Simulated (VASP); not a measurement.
# Mg (P-1) in VASP: electric field gradients with LDA

Aim: the electric field gradients of Mg with LDA.

Program: VASP 6.6.1. These are calculated values, not measurements. Logs are shortened: lines on timing, memory, paths and dates and some standing lists are left out, and cuts for length are marked.

## (1) The cell of the first run

The typed cell holds 2 atoms: a = 3.210 Å, b = 3.237 Å, c = 5.211 Å, α = 90.41°, β = 91.14°, γ = 120.85°.

## (2) Electric field gradients, LDA (equal xy, yz and zx shear strains of -2 %)

INCAR

```
ALGO = Normal
EDIFF = 1E-8
ENCUT = 520
GGA = CA
ISIF = 2
ISMEAR = -1
LASPH = T
LCHARG = F
LEFG = T
LREAL = F
LWAVE = F
NBANDS = 9
NELM = 60
PREC = Accurate
SIGMA = 0.05
```

KPOINTS

```
k-points
0
Gamma
  12 12 7
```

POSCAR

```
Mg
1.0
    3.2092715325     -0.0320927153     -0.0320927153
   -1.6324288730      2.7953570325     -0.0117467491
   -0.0521033000     -0.0521033000      5.2103300000
Mg
2
Direct
    0.3333333333      0.6666666667      0.2500000000
    0.6666666667      0.3333333333      0.7500000000
```

Potentials or basis: VASP PAW LDA potentials, release 64 (Mg).

The run is started by

```console
$ cat potpaw_LDA.64/Mg/POTCAR > POTCAR
$ mpirun -np 1 vasp_std > vasp.out
```

OUTCAR:

```text
EDIFF = 1E-8
   ENCUT = 520
   GGA = CA
   ISIF = 2
   ISMEAR = -1
   LASPH = T
   LREAL = F
   NELM = 60
   PREC = Accurate

 ion  position               nearest neighbor table
   1  0.333  0.667  0.250-   2 3.15   2 3.17   2 3.20   2 3.22   2 3.23   2 3.23
   2  0.667  0.333  0.750-   1 3.15   1 3.17   1 3.20   1 3.22   1 3.23   1 3.23

  LATTYP: Found a triclinic cell.
 ALAT       =     3.1818209186
 B/A-ratio  =     1.0087281861
 C/A-ratio  =     1.6376946221
 COS(alpha) =     0.0198960208
 COS(beta)  =     0.0274156886
 COS(gamma) =     0.4869832429

  Lattice vectors:

 A1 = (   1.5768426595,   2.7632643172,  -0.0438394644)
 A2 = (   3.2092715325,  -0.0320927153,  -0.0320927153)
 A3 = (   0.0521033000,   0.0521033000,  -5.2103300000)

Analysis of symmetry for initial positions (statically):
=====================================================================
 Subroutine PRICEL returns:
 Original cell was already a primitive cell.

 Routine SETGRP: Setting up the symmetry group for a
 triclinic supercell.

 Subroutine GETGRP returns: Found  2 space group operations
 (whereof  2 operations were pure point group operations)
 out of a pool of  2 trial point group operations.

The static configuration has the point symmetry S_2 .

Analysis of symmetry for dynamics (positions and initial velocities):
=====================================================================
 Subroutine PRICEL returns:
 Original cell was already a primitive cell.

 Routine SETGRP: Setting up the symmetry group for a
 triclinic supercell.

 Subroutine GETGRP returns: Found  2 space group operations
 (whereof  2 operations were pure point group operations)
 out of a pool of  2 trial point group operations.

The dynamic configuration has the point symmetry S_2 .

 Subroutine INISYM returns: Found  2 space group operations
 (whereof  2 operations are pure point group operations),
 and found     1 'primitive' translations

----------------------------------------------------------------------------------------

                                     Primitive cell

  volume of cell :      46.4598

  direct lattice vectors                    reciprocal lattice vectors
     3.209271532 -0.032092715 -0.032092715     0.313477701  0.183085156  0.004965629
    -1.632428873  2.795357033 -0.011746749     0.003635092  0.359874148  0.003635092
    -0.052103300 -0.052103300  5.210330000     0.001939042  0.001939042  0.191965204

  length of vectors
     3.209592444  3.237125724  5.210851007     0.363060740  0.359910864  0.191984789

  position of ions in fractional coordinates (direct lattice)
     0.333333333  0.666666667  0.250000000
     0.666666667  0.333333333  0.750000000

  ion indices of the primitive-cell ions
   primitive index   ion index
                 1           1
                 2           2

----------------------------------------------------------------------------------------

 KPOINTS: k-points

Automatic generation of k-mesh.
 Grid dimensions read from file:
 generate k-points for:   12   12    7

 Generating k-lattice:

  Cartesian coordinates                     Fractional coordinates (reciprocal lattice)
     0.026123142  0.015257096  0.000413802     0.083333333 -0.000000000  0.000000000
     0.000302924  0.029989512  0.000302924     0.000000000  0.083333333  0.000000000
     0.000277006  0.000277006  0.027423601     0.000000000 -0.000000000  0.142857143

  Length of vectors
     0.030255062  0.029992572  0.027426398

  Shift w.r.t. Gamma in fractional coordinates (k-lattice)
     0.000000000  0.000000000  0.000000000

 Subroutine IBZKPT returns following result:
 ===========================================

 Found    506 irreducible k-points:

 Following reciprocal coordinates:
            Coordinates               Weight
  0.000000  0.000000  0.000000      1.000000
  0.083333  0.000000  0.000000      2.000000
  0.166667  0.000000  0.000000      2.000000
  0.250000 -0.000000 -0.000000      2.000000
  0.333333  0.000000  0.000000      2.000000
  0.416667 -0.000000 -0.000000      2.000000
[... 16 lines left out ...]
  0.250000  0.166667  0.000000      2.000000
  0.333333  0.166667  0.000000      2.000000
 [... further k-points ...]
   k-points           NKPTS =    506   k-points in BZ     NKDIM =    506   number of bands    NBANDS=      9
   number of dos      NEDOS =    301   number of ions     NIONS =      2
   total plane-waves  NPLWV =  23040
   dimension x,y,z NGX =    24 NGY =   24 NGZ =   40
   dimension x,y,z NGXF=    48 NGYF=   48 NGZF=   80
   ions per type =               2
   NGX,Y,Z   is equivalent  to a cutoff of  12.43, 12.33, 12.76 a.u.
   NGXF,Y,Z  is equivalent  to a cutoff of  24.86, 24.65, 25.52 a.u.
 SYSTEM =  unknown system
   PREC   = accura    normal or accurate (medium, high low for compatibility)
   ISTART =      0    job   : 0-new  1-cont  2-samecut
   ICHARG =      2    charge: 1-file 2-atom 10-const
   ISPIN  =      1    spin polarized calculation?
   LNONCOLLINEAR =      F non collinear calculations
   LSORBIT =      F    spin-orbit coupling
   LASPH  =      T    aspherical Exc in radial PAW
   ENCUT  =  520.0 eV  38.22 Ry    6.18 a.u.   5.97  6.02  9.69*2*pi/ulx,y,z
   NELM   =     60;   NELMIN=  2; NELMDL= -5     # of ELM steps
   EDIFF  = 0.1E-07   stopping-criterion for ELM
   LREAL  =      F    real-space projection
   EDIFFG = 0.1E-06   stopping-criterion for IOM
   NSW    =      0    number of steps for IOM
   IBRION =     -1    ionic relax: 0-MD 1-quasi-New 2-CG
   NFREE  =      0    steps in history (QN), initial steepest desc. (CG)
   ISIF   =      2    stress and relaxation
   ISYM   =      2    0-nonsym 1-usesym 2-fastsym
   POTIM  = 0.5000    time-step for ionic-motion
   TEBEG  =    0.0;   TEEND  =   0.0 temperature during run
   PSTRESS=    0.0 pullay stress
   NELECT =       4.0000    total number of electrons
   NUPDOWN=      -1.0000    fix difference up-down
   EMIN   =  10.00;   EMAX   =-10.00  energy-range for DOS
   EFERMI =   0.00;   METHOD = LEGACY
   ISMEAR =    -1;   SIGMA  =   0.05  broadening in eV -4-tet -1-fermi 0-gaus
   EFERMI_NEDOS =   21; number of points for ismear=-14 and -15
   IALGO  =     38    algorithm
   IMIX   =      4    mixing-type and parameters
     AMIX     =   0.40;   BMIX     =  1.00
     AMIX_MAG =   1.60;   BMIX_MAG =  1.00
  volume/ion in A,a.u.               =      23.23       156.76
  Fermi-wavevector in a.u.,A,eV,Ry     =   0.722885  1.366054  7.109889  0.522562
  Thomas-Fermi vector in A             =   1.812961
   LORBIT       =      0    0 simple, 1 ext, 2 COOP (PROOUT), +10 PAW based schemes
   GGA     = CA    functional components
   LHFCALC =     F    Hartree Fock is set to
   AEXX    =    0.0000 exact exchange contribution
   IVDW    =     0    specifies the selected vdW correction
   LEPSILON=     F    determine dielectric tensor
   LRPA    =     F    only Hartree local field effects (RPA)
 non-spin polarized calculation
  energy-cutoff  :      520.00
  volume of cell :       46.46
 maximum number of plane-waves:      1269
   NGX = 11   NGY = 13   NGZ = 19

 number of electron       4.0000000 magnetization

 Free energy of the ion-electron system (eV)
  ---------------------------------------------------
  ext. energy  EPLUGINS =         0.00000000
  ---------------------------------------------------
  free energy    TOTEN  =        -3.58768491 eV

  energy without entropy =       -3.57976177  energy(sigma->0) =       -3.58372334

 E-fermi :   2.3618     XC(G=0):  -8.6415

 val. band max:        2.3612237390   @ k =  -0.3333   0.0833   0.0000
 cond. band min:       2.3639314915   @ k =   0.2500   0.0833   0.0000
 fundamental gap:      0.0027077526
 Fermi energy:         2.3617801125

 k-point     1 :       0.0000    0.0000    0.0000
  band No.  band energies     occupation
      1      -4.4601      2.00000
      2       0.7806      2.00000
      3       1.1332      2.00000
      4      13.0152      0.00000
      5      13.0504      0.00000
      6      13.4235      0.00000
      7      13.4565      0.00000
      8      14.2008      0.00000
      9      15.6836      0.00000
[... 265 lines left out ...]
 k-point    24 :       0.3333    0.1667    0.0000
  band No.  band energies     occupation
      1      -0.6661      2.00000
      2       2.3585      1.03290
      3       4.2197      0.00000
      4       4.6891      0.00000
      5       5.6734      0.00000
      6       7.2495      0.00000
      7       8.3532      0.00000
      8      10.1742      0.00000
      9      11.0135      0.00000

 [... further k-points ...]

------------------------ aborting loop because EDIFF is reached ----------------------------------------

  FORCE on cell =-STRESS in cart. coord.  units (eV):
  Direction    XX          YY          ZZ          XY          YZ          ZX
  --------------------------------------------------------------------------------------
  -------------------------------------------------------------------------------------
  Total       -0.7393591     -0.7445956     -0.9361628      0.0624768      0.0927905      0.0885497
  in kB      -25.4969580    -25.6775421    -32.2837778      2.1545246      3.1998992      3.0536567
  external PRESSURE =     -27.8194259 kB  Pullay stress =       0.0000000 kB

 VOLUME and BASIS-vectors are now :
 -----------------------------------------------------------------------------
  energy-cutoff  :      520.00
  volume of cell :       46.46
      direct lattice vectors                 reciprocal lattice vectors
     3.209271532 -0.032092715 -0.032092715     0.313477701  0.183085156  0.004965629
    -1.632428873  2.795357033 -0.011746749     0.003635092  0.359874148  0.003635092
    -0.052103300 -0.052103300  5.210330000     0.001939042  0.001939042  0.191965204

 POSITION                                       TOTAL-FORCE (eV/Angst)
 -----------------------------------------------------------------------------------
     -0.03155      1.83985      1.28405         0.015642      0.000487      0.002228
      1.55629      0.87131      3.88244        -0.015642     -0.000487     -0.002228
 -----------------------------------------------------------------------------------
    total drift:                                0.000000     -0.000000     -0.000000

  FREE ENERGIE OF THE ION-ELECTRON SYSTEM (eV)
  ---------------------------------------------------
  free  energy   TOTEN  =        -3.5876849133 eV

  energy  without entropy=       -3.5797617702  energy(sigma->0) =       -3.58372334

 Electric field gradients (V/A^2)
---------------------------------------------------------------------
 ion       V_xx      V_yy      V_zz      V_xy      V_xz      V_yz
---------------------------------------------------------------------
   1      -0.457    -0.474     0.931    -0.422    -0.460    -0.452
   2      -0.457    -0.474     0.931    -0.422    -0.460    -0.452
---------------------------------------------------------------------

 Electric field gradients after diagonalization (V/A^2)
 (convention: |V_zz| > |V_xx| > |V_yy|)
----------------------------------------------------------------------
 ion       V_xx      V_yy      V_zz     asymmetry (V_yy - V_xx)/ V_zz
----------------------------------------------------------------------
   1      -1.093    -0.044     1.137       0.923
   2      -1.093    -0.044     1.137       0.923
----------------------------------------------------------------------

           NMR quadrupolar parameters

 Cq : quadrupolar parameter    Cq=e*Q*V_zz/h
 eta: asymmetry parameters     (V_yy - V_xx)/ V_zz
 Q  : nuclear electric quadrupole moment in mb (millibarn)
----------------------------------------------------------------------
 ion       Cq(MHz)       eta       Q (mb)
----------------------------------------------------------------------
   1       0.003       0.923       1.000
   2       0.003       0.923       1.000
----------------------------------------------------------------------
```

Run time: 1.7 min. Hardware: 1 thread of Intel Xeon Platinum 8259CL at 2.50GHz (Skylake/Cascade Lake), shared host; peak memory 0.3 GiB.

Results:

```yaml
Free_energy: -3.5877 eV
Pressure: -2.8 GPa
Largest_force: 0.016 eV/Å
Band_gap_on_the_k_mesh: zero (bands 2 and 3 overlap by 2.29 eV)
Largest_electric_field_gradient_by_atom: Mg +1.1 V/Å²
```

Forces on the atoms (eV/Å):
```
Mg   0.016  0.000  0.002
Mg  -0.016  0.000 -0.002
```

Electric field gradients, principal values (V/Å²):
| atom | least | middle | greatest (by size) |
| --- | --- | --- | --- |
| 1 Mg | -0.044 | -1.093 | 1.137 |
| 2 Mg | -0.044 | -1.093 | 1.137 |

Caveat: the cell differs from its parent crystal (equal xy, yz and zx shear strains of -2 %); without QUAD_EFG the Cq values of the log hold for a quadrupole moment of 1 mb, not for the nuclei.
